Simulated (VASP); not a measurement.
# FeNi3 (Pm-3m) in VASP: a series of runs, part 2 of 2

VASP 6.6.1. The steps go on from the part before.

**3. Single point, r2SCAN**

This run uses another cell than the first one, of 10.85 Å³/atom.

POSCAR

```
FeNi3
1.0
    3.5143498106      0.0000000000      0.0000000000
    0.0000000000      3.5143498106      0.0000000000
    0.0000000000      0.0000000000      3.5143498106
Fe Ni
1 3
Direct
    0.0000000000      0.0000000000      0.0000000000
    0.0000000000      0.5000000000      0.5000000000
    0.5000000000      0.0000000000      0.5000000000
    0.5000000000      0.5000000000      0.0000000000
```

INCAR.step1

```
SYSTEM = FeNi3
ALGO = Normal
EDIFF = 1E-4
ENCUT = 520
GGA = PE
ISMEAR = 0
LASPH = .TRUE.
LCHARG = .FALSE.
LREAL = .FALSE.
LWAVE = .TRUE.
NBANDS = 27
NELM = 100
PREC = Accurate
SIGMA = 0.05
```

INCAR.step2

```
SYSTEM = FeNi3
ALGO = Normal
EDIFF = 1E-7
ENCUT = 520
ISIF = 2
ISMEAR = 0
ISTART = 1
LASPH = .TRUE.
LCHARG = .FALSE.
LMIXTAU = .TRUE.
LREAL = .FALSE.
LWAVE = .FALSE.
METAGGA = R2SCAN
NBANDS = 27
NELM = 100
PREC = Accurate
SIGMA = 0.05
```

KPOINTS

```
k-points
0
G
  12 12 12
  0 0 0
```

Potentials or basis: VASP PAW PBE potentials, release 64 (Fe, Ni).

Run with:

```bash
$ cat potpaw_PBE.64/Fe/POTCAR potpaw_PBE.64/Ni/POTCAR > POTCAR
$ cp INCAR.step1 INCAR
$ mpirun -np 1 vasp_std > vasp.out
$ cp INCAR.step2 INCAR
$ mpirun -np 1 vasp_std > vasp.out
```

OUTCAR:

```text
SYSTEM = FeNi3
   EDIFF = 1E-7
   ENCUT = 520
   ISIF = 2
   ISMEAR = 0
   ISTART = 1
   LASPH = .TRUE.
   LREAL = .FALSE.
   METAGGA = R2SCAN
   NELM = 100
   PREC = Accurate

 ion  position               nearest neighbor table
   1  0.000  0.000  0.000-   2 2.49   3 2.49   4 2.49   2 2.49   3 2.49   2 2.49   4 2.49   2 2.49
                             3 2.49   4 2.49   3 2.49   4 2.49
   2  0.000  0.500  0.500-   1 2.49   3 2.49   4 2.49   1 2.49   4 2.49   1 2.49   3 2.49   1 2.49
                             3 2.49   4 2.49   4 2.49   3 2.49
   3  0.500  0.000  0.500-   1 2.49   2 2.49   4 2.49   1 2.49   4 2.49   2 2.49   4 2.49   4 2.49
                             1 2.49   2 2.49   1 2.49   2 2.49
   4  0.500  0.500  0.000-   1 2.49   2 2.49   3 2.49   2 2.49   3 2.49   1 2.49   3 2.49   3 2.49
                             1 2.49   2 2.49   2 2.49   1 2.49

  LATTYP: Found a simple cubic cell.
 ALAT       =     3.5143498106

  Lattice vectors:

 A1 = (   3.5143498106,   0.0000000000,   0.0000000000)
 A2 = (   0.0000000000,   3.5143498106,   0.0000000000)
 A3 = (   0.0000000000,   0.0000000000,   3.5143498106)

Analysis of symmetry for initial positions (statically):
=====================================================================
 Subroutine PRICEL returns:
 Original cell was already a primitive cell.

 Routine SETGRP: Setting up the symmetry group for a
 simple cubic supercell.

 Subroutine GETGRP returns: Found 48 space group operations
 (whereof 48 operations were pure point group operations)
 out of a pool of 48 trial point group operations.

The static configuration has the point symmetry O_h .

Analysis of symmetry for dynamics (positions and initial velocities):
=====================================================================
 Subroutine PRICEL returns:
 Original cell was already a primitive cell.

 Routine SETGRP: Setting up the symmetry group for a
 simple cubic supercell.

 Subroutine GETGRP returns: Found 48 space group operations
[... 128 lines left out ...]
  volume/ion in A,a.u.               =      10.85        73.23
  Fermi-wavevector in a.u.,A,eV,Ry     =   1.566118  2.959533 33.371341  2.452724
  Thomas-Fermi vector in A             =   2.668493
   LORBIT       =      0    0 simple, 1 ext, 2 COOP (PROOUT), +10 PAW based schemes
   METAGGA = R2SCAN    functional components
   LHFCALC =     F    Hartree Fock is set to
   AEXX    =    0.0000 exact exchange contribution
   IVDW    =     0    specifies the selected vdW correction
   LEPSILON=     F    determine dielectric tensor
   LRPA    =     F    only Hartree local field effects (RPA)
 non-spin polarized calculation
 Gauss-broadening in eV      SIGMA  =   0.05
  energy-cutoff  :      520.00
  volume of cell :       43.40
 maximum number of plane-waves:      1193
 NGX is ok and might be reduce to    28
   NGX = 13   NGY = 13   NGZ = 13

 number of electron      37.9999984 magnetization

 Free energy of the ion-electron system (eV)
  ---------------------------------------------------
  ext. energy  EPLUGINS =         0.00000000
  ---------------------------------------------------
  free energy    TOTEN  =       -48.62899538 eV

  energy without entropy =      -48.61719967  energy(sigma->0) =      -48.62309753

 E-fermi :   8.3559     XC(G=0): -14.4384

 val. band max:        8.3532441742   @ k =   0.5000   0.3333   0.3333
 cond. band min:       8.3562104974   @ k =   0.5000   0.1667   0.1667
 fundamental gap:      0.0029663232
 Fermi energy:         8.3558826122

 k-point     1 :       0.0000    0.0000    0.0000
  band No.  band energies     occupation
      1      -0.8814      2.00000
      2       3.6580      2.00000
      3       3.6580      2.00000
      4       3.8154      2.00000
      5       4.3903      2.00000
      6       4.3903      2.00000
[... 709 lines left out ...]
     26      20.0421      0.00000
     27      20.2975      0.00000

 [... further k-points ...]

------------------------ aborting loop because EDIFF is reached ----------------------------------------

  FORCE on cell =-STRESS in cart. coord.  units (eV):
  Direction    XX          YY          ZZ          XY          YZ          ZX
  --------------------------------------------------------------------------------------
  -------------------------------------------------------------------------------------
  Total       -2.9935197     -2.9935197     -2.9935197      0.0000000     -0.0000000      0.0000000
  in kB     -110.4988452   -110.4988452   -110.4988452      0.0000000     -0.0000000      0.0000000
  external PRESSURE =    -110.4988452 kB  Pullay stress =       0.0000000 kB

 VOLUME and BASIS-vectors are now :
 -----------------------------------------------------------------------------
  energy-cutoff  :      520.00
  volume of cell :       43.40
      direct lattice vectors                 reciprocal lattice vectors
     3.514349811  0.000000000  0.000000000     0.284547656  0.000000000  0.000000000
     0.000000000  3.514349811  0.000000000     0.000000000  0.284547656  0.000000000
     0.000000000  0.000000000  3.514349811     0.000000000  0.000000000  0.284547656

 POSITION                                       TOTAL-FORCE (eV/Angst)
 -----------------------------------------------------------------------------------
      0.00000      0.00000      0.00000         0.000000      0.000000      0.000000
      0.00000      1.75717      1.75717         0.000000      0.000000      0.000000
      1.75717      0.00000      1.75717         0.000000      0.000000      0.000000
      1.75717      1.75717      0.00000         0.000000      0.000000      0.000000
 -----------------------------------------------------------------------------------
    total drift:                                0.000000      0.000000      0.000000

  FREE ENERGIE OF THE ION-ELECTRON SYSTEM (eV)
  ---------------------------------------------------
  free  energy   TOTEN  =       -48.6289953839 eV

  energy  without entropy=      -48.6171996713  energy(sigma->0) =      -48.62309753
```

OUTCAR.step1:

```text
SYSTEM = FeNi3
   EDIFF = 1E-4
   ENCUT = 520
   GGA = PE
   ISMEAR = 0
[... 953 lines left out ...]
      0.00000      0.00000      0.00000         0.000000      0.000000      0.000000
      0.00000      1.75717      1.75717         0.000000      0.000000      0.000000
      1.75717      0.00000      1.75717         0.000000      0.000000      0.000000
      1.75717      1.75717      0.00000         0.000000      0.000000      0.000000
 -----------------------------------------------------------------------------------
    total drift:                                0.000000      0.000000      0.000000

  FREE ENERGIE OF THE ION-ELECTRON SYSTEM (eV)
  ---------------------------------------------------
  free  energy   TOTEN  =       -23.9530248147 eV

  energy  without entropy=      -23.9394616015  energy(sigma->0) =      -23.94624321
```

It took 2.9 min on 1 thread of Intel Xeon 6975P-C (Granite Rapids), shared host; peak memory 0.23 GiB.

What came out:

```
Free energy            : -48.6290 eV
Pressure               : -11.0 GPa
Band gap on the k mesh : zero (bands 19 and 20 overlap by 1.12 eV)
```

Caveat: the cell stands under tension; the PAW data sets were made with another functional, which shifts forces and pressure a little; the run has no spin polarisation.

**4. Single point, r2SCAN, collinear spin, ferromagnetic start (10.42 Å³/atom)**

This run uses another cell than the first one, of 10.42 Å³/atom.

POSCAR

```
FeNi3
1.0
    3.4668527745      0.0000000000      0.0000000000
    0.0000000000      3.4668527745      0.0000000000
    0.0000000000      0.0000000000      3.4668527745
Fe Ni
1 3
Direct
    0.0000000000      0.0000000000      0.0000000000
    0.0000000000      0.5000000000      0.5000000000
    0.5000000000      0.0000000000      0.5000000000
    0.5000000000      0.5000000000      0.0000000000
```

INCAR.step1

```
ALGO = Normal ; EDIFF = 1E-4
ENCUT = 520 ; GGA = PE
ISMEAR = 0 ; ISPIN = 2
LASPH = True ; LCHARG = False
LMAXMIX = 4 ; LREAL = False
LWAVE = True ; MAGMOM = 3.48 0.88 0.88 0.88
NBANDS = 31 ; NELM = 150
PREC = Accurate ; SIGMA = 0.05
```

INCAR.step2

```
ALGO = Normal ; EDIFF = 1E-6
ENCUT = 520 ; ISIF = 2
ISMEAR = 0 ; ISPIN = 2
ISTART = 1 ; LASPH = True
LCHARG = False ; LMAXMIX = 4
LMIXTAU = True ; LORBIT = 11
LREAL = False ; LWAVE = False
MAGMOM = 3.48 0.88 0.88 0.88 ; METAGGA = R2SCAN
NBANDS = 31 ; NELM = 150
PREC = Accurate ; SIGMA = 0.05
```

KPOINTS

```
k-points
0
Gamma
  12 12 12
```

Run with:

```bash
$ cat potpaw_PBE.64/Fe/POTCAR potpaw_PBE.64/Ni/POTCAR > POTCAR
$ cp INCAR.step1 INCAR
$ mpirun -np 1 vasp_std > vasp.out
$ cp INCAR.step2 INCAR
$ mpirun -np 1 vasp_std > vasp.out
```

Run time: 6.1 min. Hardware: 1 thread of Intel Xeon 6975P-C (Granite Rapids), shared host; peak memory 0.3 GiB.

The run converged. Its results:

- Free energy: -50.6432 eV
- Pressure: 9.6 GPa
- Net moment: 5.21 μB per cell
- Site moments: Fe +3.12; Ni +0.72 μB
- Valence electrons inside the program's atomic spheres: Fe 7.20; Ni 9.51

Levels at points of the mesh, in eV from the Fermi level:
Spin up:
| k point | band 20 | band 21 | band 22 | band 23 | band 24 | band 25 |
| --- | --- | --- | --- | --- | --- | --- |
| (0.00, 0.00, 0.00) | -1.17 | -1.17 | 2.28 | 2.28 | 2.28 | 9.44 |
| (0.50, 0.00, 0.00) | -1.53 | -1.32 | -1.17 | 7.95 | 7.95 | 7.95 |
| (0.50, 0.50, 0.00) | -2.00 | 0.45 | 0.49 | 0.50 | 0.50 | 11.90 |
| (0.50, 0.50, 0.50) | -1.33 | -0.78 | -0.78 | -0.78 | -0.65 | 5.78 |
Spin down:
```csv
k point,band 13,band 14,band 15,band 16,band 17,band 18,band 19,band 20
"(0.00, 0.00, 0.00)",-0.02,0.47,0.47,0.47,1.32,1.32,1.49,1.49
"(0.50, 0.00, 0.00)",-1.10,-1.06,-1.06,-0.62,-0.05,-0.05,0.47,0.89
"(0.50, 0.50, 0.00)",-1.58,-1.58,-1.39,-1.01,-0.62,0.31,0.31,0.81
"(0.50, 0.50, 0.50)",-1.05,-1.05,-1.05,-0.94,0.16,0.16,0.16,0.95
```

Caveat: the cell stands under pressure; the PAW data sets were made with another functional, which shifts forces and pressure a little.

**5. Single point, r2SCAN, collinear spin, ferrimagnetic start**

This run uses another cell than the first one, of 10.85 Å³/atom.

POSCAR

```
FeNi3
1.0
    3.5143498106      0.0000000000      0.0000000000
    0.0000000000      3.5143498106      0.0000000000
    0.0000000000      0.0000000000      3.5143498106
Fe Ni
1 3
Direct
    0.0000000000      0.0000000000      0.0000000000
    0.0000000000      0.5000000000      0.5000000000
    0.5000000000      0.0000000000      0.5000000000
    0.5000000000      0.5000000000      0.0000000000
```

INCAR.step1

```
SYSTEM = FeNi3
PREC = Accurate
ENCUT = 520
ISMEAR = 0
SIGMA = 0.05
LREAL = .False.
LASPH = .True.
NELM = 150
ISPIN = 2
MAGMOM = 2.5 -0.8 -0.8 -0.8
LMAXMIX = 4
NBANDS = 31
GGA = PE
ALGO = Normal
EDIFF = 1E-4
LWAVE = .True.
LCHARG = .False.
```

INCAR.step2

```
SYSTEM = FeNi3
PREC = Accurate
ENCUT = 520
EDIFF = 1E-6
ISMEAR = 0
SIGMA = 0.05
LREAL = .False.
LASPH = .True.
NELM = 150
ALGO = Normal
ISIF = 2
LWAVE = .False.
LCHARG = .False.
ISPIN = 2
MAGMOM = 2.5 -0.8 -0.8 -0.8
LORBIT = 11
LMAXMIX = 4
METAGGA = R2SCAN
LMIXTAU = .True.
NBANDS = 31
ISTART = 1
```

KPOINTS

```
Automatic mesh
0
Gamma
  12 12 12
  0 0 0
```

Run with:

```bash
$ cat potpaw_PBE.64/Fe/POTCAR potpaw_PBE.64/Ni/POTCAR > POTCAR
$ cp INCAR.step1 INCAR
$ mpirun -np 1 vasp_std > vasp.out
$ cp INCAR.step2 INCAR
$ mpirun -np 1 vasp_std > vasp.out
```

It took 16 min on 1 thread of Intel Xeon 8259CL, shared host; peak memory 0.31 GiB.

It converged, with:

```yaml
Free_energy: -50.6935 eV
Pressure: 0.0 GPa
Net_moment: 5.26 μB per cell
Site_moments: Fe +3.17; Ni +0.73 μB
Valence_electrons_inside_the_program's_atomic_spheres: Fe 7.10; Ni 9.43
```

Levels at points of the mesh, in eV from the Fermi level:
Spin up:
| k point | band 18 | band 19 | band 20 | band 21 | band 22 | band 23 | band 24 | band 25 | band 26 | band 27 |
| --- | --- | --- | --- | --- | --- | --- | --- | --- | --- | --- |
| (0.00, 0.00, 0.00) | -1.30 | -1.20 | -1.20 | -1.20 | 2.23 | 2.23 | 2.23 | 9.04 | 9.04 | 9.49 |
| (0.50, 0.00, 0.00) | -2.09 | -2.05 | -1.52 | -1.38 | -1.20 | 7.67 | 7.67 | 7.68 | 7.68 | 9.74 |
| (0.50, 0.50, 0.00) | -2.31 | -2.12 | -1.95 | 0.31 | 0.37 | 0.40 | 0.40 | 11.54 | 11.54 | 11.54 |
| (0.50, 0.50, 0.50) | -1.34 | -1.34 | -1.34 | -0.74 | -0.74 | -0.74 | -0.57 | 5.45 | 5.45 | 5.45 |
Spin down:
```tsv
k point	band 13	band 14	band 15	band 16	band 17	band 18	band 19	band 20
(0.00, 0.00, 0.00)	-0.03	0.45	0.45	0.45	1.27	1.27	1.42	1.42
(0.50, 0.00, 0.00)	-1.06	-1.00	-1.00	-0.60	-0.02	-0.02	0.46	0.89
(0.50, 0.50, 0.00)	-1.51	-1.51	-1.32	-0.97	-0.57	0.31	0.31	0.82
(0.50, 0.50, 0.50)	-1.01	-1.01	-1.01	-0.87	0.16	0.16	0.16	0.91
```

Caveat: the PAW data sets were made with another functional, which shifts forces and pressure a little.

**6. Single point, r2SCAN, collinear spin, ferromagnetic start**

POSCAR

```
FeNi3
1.0
    3.5443677771      0.0000000000      0.0000000000
    0.0000000000      3.5443677771      0.0000000000
    0.0000000000      0.0000000000      3.5443677771
Fe Ni
1 3
Direct
    0.0000000000      0.0000000000      0.0000000000
    0.0000000000      0.5000000000      0.5000000000
    0.5000000000      0.0000000000      0.5000000000
    0.5000000000      0.5000000000      0.0000000000
```

INCAR.step1

```
PREC = Accurate
ENCUT = 520
ISMEAR = 0
SIGMA = 0.05
LREAL = False
LASPH = True
NELM = 150
ISPIN = 2
MAGMOM = 2.5 0.8 0.8 0.8
LMAXMIX = 4
NBANDS = 31
GGA = PE
ALGO = Normal
EDIFF = 1E-4
LWAVE = True
LCHARG = False
```

INCAR.step2

```
PREC = Accurate
ENCUT = 520
EDIFF = 1E-6
ISMEAR = 0
SIGMA = 0.05
LREAL = False
LASPH = True
NELM = 150
ALGO = Normal
ISIF = 2
LWAVE = False
LCHARG = False
ISPIN = 2
MAGMOM = 2.5 0.8 0.8 0.8
LORBIT = 11
LMAXMIX = 4
METAGGA = R2SCAN
LMIXTAU = True
NBANDS = 31
ISTART = 1
```

KPOINTS

```
Automatic mesh
0
Gamma
  12 12 12
```

Potentials or basis: VASP PAW PBE potentials, release 64 (Fe, Ni).

Run with:

```bash
$ cat potpaw_PBE.64/Fe/POTCAR potpaw_PBE.64/Ni/POTCAR > POTCAR
$ cp INCAR.step1 INCAR
$ mpirun -np 1 vasp_std > vasp.out
$ cp INCAR.step2 INCAR
$ mpirun -np 1 vasp_std > vasp.out
```

Wall time 17 min (1 thread of AMD EPYC 7R13, shared host); peak memory 0.28 GiB.

It converged, with:

```yaml
Free_energy: -50.6762 eV
Pressure: -5.0 GPa
Net_moment: 5.30 μB per cell
Site_moments: Fe +3.20; Ni +0.74 μB
Valence_electrons_inside_the_program's_atomic_spheres: Fe 7.05; Ni 9.38
```

Levels at points of the mesh, in eV from the Fermi level:
Spin up:
| k point | band 19 | band 20 | band 21 | band 22 | band 23 | band 24 | band 25 | band 26 |
| --- | --- | --- | --- | --- | --- | --- | --- | --- |
| (0.00, 0.00, 0.00) | -1.23 | -1.23 | -1.23 | 2.20 | 2.20 | 2.20 | 8.80 | 8.80 |
| (0.50, 0.00, 0.00) | -2.02 | -1.51 | -1.42 | -1.23 | 7.50 | 7.50 | 7.52 | 7.52 |
| (0.50, 0.50, 0.00) | -2.11 | -1.93 | 0.23 | 0.30 | 0.34 | 0.34 | 11.31 | 11.31 |
| (0.50, 0.50, 0.50) | -1.36 | -1.36 | -0.71 | -0.71 | -0.71 | -0.52 | 5.25 | 5.25 |
Spin down:
| k point | band 13 | band 14 | band 15 | band 16 | band 17 | band 18 | band 19 | band 20 |
| --- | --- | --- | --- | --- | --- | --- | --- | --- |
| (0.00, 0.00, 0.00) | -0.03 | 0.45 | 0.45 | 0.45 | 1.24 | 1.24 | 1.38 | 1.38 |
| (0.50, 0.00, 0.00) | -1.03 | -0.96 | -0.96 | -0.59 | -0.01 | -0.01 | 0.45 | 0.87 |
| (0.50, 0.50, 0.00) | -1.47 | -1.47 | -1.27 | -0.94 | -0.53 | 0.32 | 0.32 | 0.82 |
| (0.50, 0.50, 0.50) | -0.99 | -0.99 | -0.99 | -0.82 | 0.16 | 0.16 | 0.16 | 0.88 |

Caveat: the cell stands under tension; the PAW data sets were made with another functional, which shifts forces and pressure a little.

**7. Overview**

```csv
level,spin,cell,k mesh,gap on the mesh (eV),pressure (GPa),moment (μB)
PBE,"collinear, ferromagnetic start","a = 3.544 Å, 4 atoms",6 × 6 × 6,none,0.0,4.86
r2SCAN,off,"a = 3.514 Å, 4 atoms",12 × 12 × 12,none,-11.0,-
r2SCAN,"collinear, ferromagnetic start","a = 3.467 Å, 4 atoms",12 × 12 × 12,none,9.6,5.21
r2SCAN,"collinear, ferrimagnetic start","a = 3.514 Å, 4 atoms",12 × 12 × 12,none,0.0,5.26
r2SCAN,"collinear, ferromagnetic start","a = 3.544 Å, 4 atoms",12 × 12 × 12,none,-5.0,5.30
```

Alike in all rows: task single point; potentials or basis VASP PAW PBE potentials, release 64 (Fe, Ni); cutoff (eV) 520; smearing gaussian 0.05 eV.

Caveats: the PAW data sets were made with another functional, which shifts forces and pressure a little (at least some runs); the cell stands under tension (at least some runs); the cell stands under pressure (at least some runs).

Total energies depend on the potentials used, so only differences within one code and one set of settings carry meaning.
